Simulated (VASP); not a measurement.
Cs:

```
CELL_PARAMETERS angstrom
-2.75008 2.75008 4.09724
2.75008 -2.75008 4.09724
2.75008 2.75008 -4.09724
ATOMIC_POSITIONS crystal
Cs 0.00000 0.00000 0.00000
```

* Program: VASP 6.6.1
* Task: relaxation of cell and atoms
* Functional: PBEsol
* Potentials or basis: VASP PAW PBE potentials, release 64 (Cs_sv)
* Cutoff: 600 eV
* k mesh: 7 × 7 × 7
* Occupations: fermi-dirac, width 0.05 eV
* Spin: no spin polarisation

At the start: pressure -0.2 GPa; volume 123.95 Å³/atom.

Question: How do energy, volume and symmetry change on relaxing?

Answer: Over 17 steps the energy falls by 12.9 meV/atom and the volume is 108.23 Å³/atom (-12.7 %); space group I4/mmm (No. 139, to 0.1 Å) before and after.

The path:
```csv
step,energy change (eV),largest force (eV/Å),pressure (GPa),volume (Å³)
1,0.0000,0.0000,-0.22,123.95
2,-0.0041,0.0000,-0.19,120.86
3,-0.0117,0.0000,-0.07,111.91
4,-0.0005,0.0000,0.33,95.35
5,-0.0125,0.0000,0.00,108.39
6,-0.0125,0.0000,0.00,108.09
7,-0.0096,0.0000,0.15,101.59
8,-0.0125,0.0000,0.02,107.79
9,-0.0126,0.0000,0.01,108.15
10,-0.0127,0.0000,-0.01,109.04
11,-0.0125,0.0000,-0.03,110.84
12,-0.0127,0.0000,-0.03,109.75
13,-0.0127,0.0000,-0.02,109.37
14,-0.0128,0.0000,-0.03,109.19
15,-0.0129,0.0000,-0.03,108.64
16,-0.0127,0.0000,0.02,107.49
17,-0.0129,0.0000,0.00,108.23
```

Final structure:
```cif
data_structure
_symmetry_space_group_name_H-M 'P 1'
_symmetry_Int_Tables_number 1
_cell_length_a 5.3409
_cell_length_b 5.3409
_cell_length_c 5.3409
_cell_angle_alpha 119.689
_cell_angle_beta 119.689
_cell_angle_gamma 90.540
_cell_volume 108.23
loop_
_atom_site_label
_atom_site_type_symbol
_atom_site_fract_x
_atom_site_fract_y
_atom_site_fract_z
_atom_site_occupancy
Cs1 Cs 0.00000 0.00000 0.00000 1
```

Caveat: the PAW data sets were made with another functional, which shifts forces and pressure a little.

Cost: the PBEsol cell relaxation behind this took 6.5 min (wall time) on one MPI rank of Intel Xeon Platinum 8259CL (Skylake/Cascade Lake). Command: `mpirun -np 1 vasp_std > vasp.out`. The host was shared with other jobs.
